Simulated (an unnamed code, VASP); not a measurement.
# Mn3ZnAs: VASP beside the unnamed code

The input INCAR:

```
SYSTEM = Mn3ZnAs
  ALGO = Normal
  EDIFF = 1E-6
  ENCUT = 500
  GGA = PS
  GGA_COMPAT = .FALSE.
  ISIF = 2
  ISMEAR = -1
  LASPH = .TRUE.
  LCHARG = .TRUE.
  LELF = .TRUE.
  LREAL = .FALSE.
  LVHAR = .TRUE.
  LWAVE = .FALSE.
  NBANDS = 36
  NELM = 120
  PREC = Accurate
  SIGMA = 0.1
```

KPOINTS

```
k-points
0
G
  4 4 4
  0 0 0
```

File POSCAR:

```
Mn3ZnAs
1.0
    4.1483810000      0.0000000000      0.0000000000
    0.0000000000      4.1483810000      0.0000000000
    0.0000000000      0.0000000000      4.1483810000
Mn Zn As
3 1 1
Direct
    0.0000000000      0.5000000000      0.5000000000
    0.5000000000      0.0000000000      0.5000000000
    0.5000000000      0.5000000000      0.0000000000
    0.0000000000      0.0000000000      0.0000000000
    0.5000000000      0.5000000000      0.5000000000
```

Input for the unnamed code:

```yaml
crystal:
  lattice:
    - [4.148381, 0.0, 0.0]
    - [0.0, 4.148381, 0.0]
    - [0.0, 0.0, 4.148381]
  atoms:
    - { symbol: Mn, position: [0.0, 0.5, 0.5] }
    - { symbol: Mn, position: [0.5, 0.0, 0.5] }
    - { symbol: Mn, position: [0.5, 0.5, 0.0] }
    - { symbol: Zn, position: [0.0, 0.0, 0.0] }
    - { symbol: As, position: [0.5, 0.5, 0.5] }
  symmetry: { tolerance: 0.0003 }
kpoints:
  mp_grid: { grid: [4, 4, 4], shift: [0, 0, 0] }
magnetization:
  spin_polarized: false
scf:
  occupations: { method: fermi_dirac }
hamiltonian:
  pseudopotentials: { kind: paw }
  xc: pbesol
basis:
  ecutwfc: 420
output:
  forces: true
  stress: true
  eigenvalues: true
```

Alike in both runs: task single point; functional PBEsol; k mesh 4 × 4 × 4; no spin polarisation.

|  | VASP | unnamed code |
| --- | --- | --- |
| version | VASP 6.6.1 | unnamed code |
| potentials or method | VASP PAW PBE potentials, release 64 (Mn_pv, Zn, As), cutoff 500 eV | PAW plane waves |
| occupations | fermi-dirac, width 0.1 eV | fermi-dirac |
| valence electrons in the cell | 56 | 72 |

```csv
,VASP,unnamed code,unnamed code less VASP
gap on the k mesh at the Fermi level (eV),none,none,-
pressure (GPa),11.4,10.6,-0.75
```

VASP's potentials were made for PBE, not for PBEsol. A gap of «none» marks a metal or a gap that the smearing closes. VASP's potentials hold 56 valence electrons a cell and the unnamed code's 72, so a difference there can come from the potentials and not from the codes.

The k mesh is coarse, so the values compare programs but aren't converged.
